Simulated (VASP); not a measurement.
# TlBr (Pm-3m) in VASP: notebook, part 2 of 2

VASP 6.6.1. The steps go on from the part before.

### Step 3. Single point, HSE06

The input, POSCAR:

```
TlBr
1.0
    3.9461933087      0.0000000000      0.0000000000
    0.0000000000      3.9461933087      0.0000000000
    0.0000000000      0.0000000000      3.9461933087
Tl Br
1 1
Direct
    0.0000000000      0.0000000000      0.0000000000
    0.5000000000      0.5000000000      0.5000000000
```

The input, INCAR.step1:

```
SYSTEM = TlBr
PREC = Accurate
ENCUT = 400
EDIFF = 1E-5
ISMEAR = 0
SIGMA = 0.01
LREAL = .FALSE.
LASPH = .TRUE.
NELM = 120
ALGO = Normal
ISIF = 2
LWAVE = .TRUE.
GGA = PE
NBANDS = 17
GGA_COMPAT = .FALSE.
```

The input, INCAR.step2:

```
SYSTEM = TlBr
PREC = Accurate
ENCUT = 400
EDIFF = 1E-6
ISMEAR = 0
SIGMA = 0.01
LREAL = .FALSE.
LASPH = .TRUE.
NELM = 120
ALGO = Normal
ISIF = 2
LWAVE = .FALSE.
LCHARG = .TRUE.
GGA = PE
LHFCALC = .TRUE.
HFSCREEN = 0.2079
PRECFOCK = Normal
LELF = .TRUE.
LVHAR = .TRUE.
ISTART = 1
NBANDS = 17
GGA_COMPAT = .FALSE.
```

The input, KPOINTS:

```
Automatic mesh
0
G
  4 4 4
  0 0 0
```

Potentials or basis: VASP PAW PBE potentials, release 64 (Tl_d, Br).

The run is started by

```console
> cat potpaw_PBE.64/Tl_d/POTCAR potpaw_PBE.64/Br/POTCAR > POTCAR
> cp INCAR.step1 INCAR
> mpirun -np 1 vasp_std > vasp.out
> cp INCAR.step2 INCAR
> mpirun -np 1 vasp_std > vasp.out
```

OUTCAR:

```text
SYSTEM = TlBr
   PREC = Accurate
   ENCUT = 400
   EDIFF = 1E-6
   ISMEAR = 0
   LREAL = .FALSE.
   LASPH = .TRUE.
   NELM = 120
   ISIF = 2
   GGA = PE
   LHFCALC = .TRUE.
   HFSCREEN = 0.2079
   PRECFOCK = Normal
   ISTART = 1

 ion  position               nearest neighbor table
   1  0.000  0.000  0.000-   2 3.42   2 3.42   2 3.42   2 3.42   2 3.42   2 3.42   2 3.42   2 3.42

   2  0.500  0.500  0.500-   1 3.42   1 3.42   1 3.42   1 3.42   1 3.42   1 3.42   1 3.42   1 3.42

  LATTYP: Found a simple cubic cell.
 ALAT       =     3.9461933087

  Lattice vectors:

 A1 = (   3.9461933087,   0.0000000000,   0.0000000000)
 A2 = (   0.0000000000,   3.9461933087,   0.0000000000)
 A3 = (   0.0000000000,   0.0000000000,   3.9461933087)

Analysis of symmetry for initial positions (statically):
=====================================================================
 Subroutine PRICEL returns:
 Original cell was already a primitive cell.

 Routine SETGRP: Setting up the symmetry group for a
 simple cubic supercell.

 Subroutine GETGRP returns: Found 48 space group operations
 (whereof 48 operations were pure point group operations)
 out of a pool of 48 trial point group operations.

The static configuration has the point symmetry O_h .

Analysis of symmetry for dynamics (positions and initial velocities):
=====================================================================
 Subroutine PRICEL returns:
 Original cell was already a primitive cell.

 Routine SETGRP: Setting up the symmetry group for a
 simple cubic supercell.

 Subroutine GETGRP returns: Found 48 space group operations
 (whereof 48 operations were pure point group operations)
 out of a pool of 48 trial point group operations.

The dynamic configuration has the point symmetry O_h .

 Subroutine INISYM returns: Found 48 space group operations
 (whereof 48 operations are pure point group operations),
 and found     1 'primitive' translations

----------------------------------------------------------------------------------------

                                     Primitive cell

  volume of cell :      61.4519

  direct lattice vectors                    reciprocal lattice vectors
     3.946193309  0.000000000  0.000000000     0.253408772  0.000000000  0.000000000
     0.000000000  3.946193309  0.000000000     0.000000000  0.253408772  0.000000000
     0.000000000  0.000000000  3.946193309     0.000000000  0.000000000  0.253408772

  length of vectors
     3.946193309  3.946193309  3.946193309     0.253408772  0.253408772  0.253408772

  position of ions in fractional coordinates (direct lattice)
     0.000000000  0.000000000  0.000000000
     0.500000000  0.500000000  0.500000000

  ion indices of the primitive-cell ions
   primitive index   ion index
                 1           1
                 2           2

----------------------------------------------------------------------------------------

 KPOINTS: Automatic mesh

Automatic generation of k-mesh.
 Grid dimensions read from file:
 generate k-points for:    4    4    4

 Generating k-lattice:

  Cartesian coordinates                     Fractional coordinates (reciprocal lattice)
     0.063352193  0.000000000  0.000000000     0.250000000  0.000000000  0.000000000
     0.000000000  0.063352193  0.000000000     0.000000000  0.250000000  0.000000000
     0.000000000  0.000000000  0.063352193     0.000000000  0.000000000  0.250000000
[... 25 lines left out ...]
   number of dos      NEDOS =    301   number of ions     NIONS =      2
   total plane-waves  NPLWV =  21952
   dimension x,y,z NGX =    28 NGY =   28 NGZ =   28
   dimension x,y,z NGXF=    56 NGYF=   56 NGZF=   56
   ions per type =               1   1
   NGX,Y,Z   is equivalent  to a cutoff of  11.80, 11.80, 11.80 a.u.
   NGXF,Y,Z  is equivalent  to a cutoff of  23.59, 23.59, 23.59 a.u.
 SYSTEM =  TlBr
   PREC   = accura    normal or accurate (medium, high low for compatibility)
   ISTART =      1    job   : 0-new  1-cont  2-samecut
   ICHARG =      0    charge: 1-file 2-atom 10-const
   ISPIN  =      1    spin polarized calculation?
   LNONCOLLINEAR =      F non collinear calculations
   LSORBIT =      F    spin-orbit coupling
   LASPH  =      T    aspherical Exc in radial PAW
   ENCUT  =  400.0 eV  29.40 Ry    5.42 a.u.   6.44  6.44  6.44*2*pi/ulx,y,z
   NELM   =    120;   NELMIN=  2; NELMDL=  0     # of ELM steps
   EDIFF  = 0.1E-05   stopping-criterion for ELM
   LREAL  =      F    real-space projection
   EDIFFG = 0.1E-04   stopping-criterion for IOM
   NSW    =      0    number of steps for IOM
   IBRION =     -1    ionic relax: 0-MD 1-quasi-New 2-CG
   NFREE  =      0    steps in history (QN), initial steepest desc. (CG)
   ISIF   =      2    stress and relaxation
   ISYM   =      3    0-nonsym 1-usesym 2-fastsym
   POTIM  = 0.5000    time-step for ionic-motion
   TEBEG  =    0.0;   TEEND  =   0.0 temperature during run
   PSTRESS=    0.0 pullay stress
   NELECT =      20.0000    total number of electrons
   NUPDOWN=      -1.0000    fix difference up-down
   EMIN   =  10.00;   EMAX   =-10.00  energy-range for DOS
   EFERMI =   0.00;   METHOD = LEGACY
   ISMEAR =     0;   SIGMA  =   0.01  broadening in eV -4-tet -1-fermi 0-gaus
   EFERMI_NEDOS =   21; number of points for ismear=-14 and -15
   IALGO  =     38    algorithm
   IMIX   =      1    mixing-type and parameters
     AMIX     =   0.40;   BMIX     =  1.00
     AMIX_MAG =   1.60;   BMIX_MAG =  1.00
  volume/ion in A,a.u.               =      30.73       207.35
  Fermi-wavevector in a.u.,A,eV,Ry     =   1.126090  2.128002 17.253261  1.268079
  Thomas-Fermi vector in A             =   2.262770
   LORBIT       =      0    0 simple, 1 ext, 2 COOP (PROOUT), +10 PAW based schemes
   GGA     = PE    functional components
   LHFCALC =     T    Hartree Fock is set to
   PRECFOCK=normal    Normal, Fast or Accurate (Low or Medium for compatibility)
   ENCUT4O =  -1.0   cutoff for four orbital integrals eV
   NKREDX  =     1    reduce k-point grid by
   NKREDY  =     1    reduce k-point grid by
   NKREDZ  =     1    reduce k-point grid by
   AEXX    =    0.2500 exact exchange contribution
   HFSCREEN=    0.2079 screening length (either q_TF or 0.3 A-1)
   HFSCREENC=   0.2079 screening length for correlation (either q_TF or 0.3 A-1)
   ENCUTFOCK=  -1.0 apply spherical cutoff to Coloumb kernel
   IVDW    =     0    specifies the selected vdW correction
   LEPSILON=     F    determine dielectric tensor
   LRPA    =     F    only Hartree local field effects (RPA)
 non-spin polarized calculation
 Gauss-broadening in eV      SIGMA  =   0.01
  energy-cutoff  :      400.00
  volume of cell :       61.45
 maximum number of plane-waves:      1141
 NGX is ok and might be reduce to    28
  NGX = 20; NGY = 20; NGZ = 20

 number of electron      20.0000009 magnetization

 Free energy of the ion-electron system (eV)
  ---------------------------------------------------
  ext. energy  EPLUGINS =         0.00000000
  ---------------------------------------------------
  free energy    TOTEN  =        -6.56440639 eV

  energy without entropy =       -6.56440639  energy(sigma->0) =       -6.56440639

 E-fermi :   2.2367     XC(G=0):  -7.5547

 val. band max:        2.1822380088   @ k =   0.5000   0.0000   0.0000
 cond. band min:       4.6499993495   @ k =   0.5000   0.0000   0.0000
 fundamental gap:      2.4677613408
 Fermi energy:         2.2366588133

 k-point     1 :       0.0000    0.0000    0.0000
  band No.  band energies     occupation
      1     -13.1056      2.00000
      2      -9.3251      2.00000
      3      -9.3251      2.00000
      4      -9.1424      2.00000
      5      -9.1424      2.00000
      6      -9.1424      2.00000
[... 177 lines left out ...]
      4      -9.2928      2.00000
      5      -9.0749      2.00000
      6      -9.0749      2.00000
[... 9 lines left out ...]
     16      16.3237      0.00000
     17      19.9418      0.00000

------------------------ aborting loop because EDIFF is reached ----------------------------------------

  FORCE on cell =-STRESS in cart. coord.  units (eV):
  Direction    XX          YY          ZZ          XY          YZ          ZX
  --------------------------------------------------------------------------------------
  -------------------------------------------------------------------------------------
  Total        0.6205047      0.6205047      0.6205047      0.0000000     -0.0000000     -0.0000000
  in kB       16.1778427     16.1778427     16.1778427      0.0000000     -0.0000000     -0.0000000
  external PRESSURE =      16.1778427 kB  Pullay stress =       0.0000000 kB

 VOLUME and BASIS-vectors are now :
 -----------------------------------------------------------------------------
  energy-cutoff  :      400.00
  volume of cell :       61.45
      direct lattice vectors                 reciprocal lattice vectors
     3.946193309  0.000000000  0.000000000     0.253408772  0.000000000  0.000000000
     0.000000000  3.946193309  0.000000000     0.000000000  0.253408772  0.000000000
     0.000000000  0.000000000  3.946193309     0.000000000  0.000000000  0.253408772

 POSITION                                       TOTAL-FORCE (eV/Angst)
 -----------------------------------------------------------------------------------
      0.00000      0.00000      0.00000         0.000000      0.000000      0.000000
      1.97310      1.97310      1.97310         0.000000      0.000000      0.000000
 -----------------------------------------------------------------------------------
    total drift:                               -0.000009     -0.000010     -0.000010

  FREE ENERGIE OF THE ION-ELECTRON SYSTEM (eV)
  ---------------------------------------------------
  free  energy   TOTEN  =        -6.5644063898 eV

  energy  without entropy=       -6.5644063898  energy(sigma->0) =       -6.56440639
```

Wall time 15 min (1 thread of Intel Xeon 8259CL, shared host); peak memory 0.23 GiB.

Results:

| Property | Result |
| --- | --- |
| Free energy | -6.5644 eV |
| Pressure | 1.6 GPa |
| Band gap on the k mesh | 2.47 eV |

Levels at points of the mesh, in eV from the valence-band top:
| k point | band 8 | band 9 | band 10 | band 11 | band 12 | band 13 |
| --- | --- | --- | --- | --- | --- | --- |
| (0.00, 0.00, 0.00) | -1.74 | -1.74 | -1.74 | 7.75 | 7.75 | 8.38 |
| (0.50, 0.00, 0.00) | -1.19 | -1.19 | 0.00 | 2.47 | 6.66 | 6.66 |
| (0.50, 0.50, 0.00) | -3.54 | -3.54 | -1.09 | 5.75 | 5.75 | 8.55 |
| (0.50, 0.50, 0.50) | -2.45 | -2.45 | -2.45 | 2.70 | 2.70 | 2.70 |

Caveat: the PAW data sets were made with another functional, which shifts forces and pressure a little; spin-orbit coupling is left out, which moves the levels of the heavy elements. A k mesh can miss the band edges.
